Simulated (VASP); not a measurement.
# TaAs: relaxation of the atoms with PBEsol

TaAs, a slab with vacuum:

```
As Ta
1.0
     3.42870    0.00000    0.00000
     0.00000    3.42870    0.00000
     0.00000    0.00000   25.63283
As Ta
4 4
Direct
  0.00000 0.00000 0.29259
  0.50000 0.00000 0.40556
  0.50000 0.50000 0.51852
  0.00000 0.50000 0.63148
  0.00000 0.50000 0.36852
  0.00000 0.00000 0.48148
  0.50000 0.00000 0.59444
  0.50000 0.50000 0.70741
```

```yaml
Program: VASP 6.6.1
Task: relaxation of the atoms
Functional: PBEsol
Potentials_or_basis: VASP PAW PBE potentials, release 64 (As, Ta_pv)
Cutoff: 520 eV
k_mesh: 10 × 10 × 1
Occupations: gaussian, width 0.1 eV
Spin: no spin polarisation
Dipole_correction: yes
Further_INCAR_settings: ALGO = Normal; EDIFF = 1e-06; IBRION = 2; EDIFFG = -0.02; NSW = 80
```

```json
{"Energy gained by relaxing": "10.0 meV/atom", "Ionic steps": "8", "Largest force after relaxing": "0.012 eV/Å", "Band gap on the k mesh": "zero (bands 32 and 33 overlap by 0.13 eV)"}
```

Forces on the atoms (eV/Å):
```
As   0.000  0.000 -0.005
As   0.000  0.000  0.012
As   0.000  0.000 -0.007
As   0.000  0.000 -0.003
Ta   0.000  0.000  0.000
Ta   0.000  0.000  0.004
Ta   0.000  0.000  0.000
Ta   0.000  0.000 -0.002
```

Step by step:
| step | energy change (eV) | largest force (eV/Å) | pressure (GPa) |
| --- | --- | --- | --- |
| 1 | 0.0000 | 1.1732 | -2.24 |
| 2 | -0.0745 | 0.2179 | -1.83 |
| 3 | -0.0754 | 0.1553 | -1.77 |
| 4 | -0.0780 | 0.0791 | -1.72 |
| 5 | -0.0791 | 0.0772 | -1.66 |
| 6 | -0.0796 | 0.0318 | -1.67 |
| 7 | -0.0796 | 0.0288 | -1.67 |
| 8 | -0.0798 | 0.0117 | -1.68 |

Final structure:
```yaml
crystal:
  lattice:
    - [3.42870, 0.00000, 0.00000]
    - [0.00000, 3.42870, 0.00000]
    - [0.00000, 0.00000, 25.63283]
  atoms:
    - { symbol: As, position: [0.00000, 0.00000, 0.29259] }
    - { symbol: As, position: [0.50000, 0.00000, 0.40614] }
    - { symbol: As, position: [0.50000, 0.50000, 0.51919] }
    - { symbol: As, position: [0.00000, 0.50000, 0.63349] }
    - { symbol: Ta, position: [0.00000, 0.50000, 0.36731] }
    - { symbol: Ta, position: [0.00000, 0.00000, 0.48212] }
    - { symbol: Ta, position: [0.50000, 0.00000, 0.59463] }
    - { symbol: Ta, position: [0.50000, 0.50000, 0.70454] }
```

Levels at points of the mesh, in eV from the Fermi level:
```
           k point  band 28  band 29  band 30  band 31  band 32  band 33  band 34  band 35  band 36  band 37
(0.00, 0.00, 0.00)    -1.48    -1.31    -1.22    -0.45    -0.13     0.33     0.78     1.10     1.36     1.62
(0.50, 0.00, 0.00)    -1.52    -1.27    -0.57    -0.10     0.03     0.11     0.46     0.79     1.33     1.34
(0.00, 0.50, 0.00)    -1.69    -1.56    -0.07    -0.04     0.10     0.15     0.75     0.77     1.30     1.79
(0.50, 0.50, 0.00)    -1.14    -1.03    -1.00    -0.66    -0.56     0.41     1.29     1.81     1.86     2.93
```

Run time: 23 min on 4 MPI ranks on Intel(R) Xeon(R) Platinum 8488C (Sapphire Rapids), on a shared host, peak memory 0.64 GiB a rank.

Caveat: the PAW data sets were made with another functional, which shifts forces and pressure a little; spin-orbit coupling is left out, which moves the levels of the heavy elements.
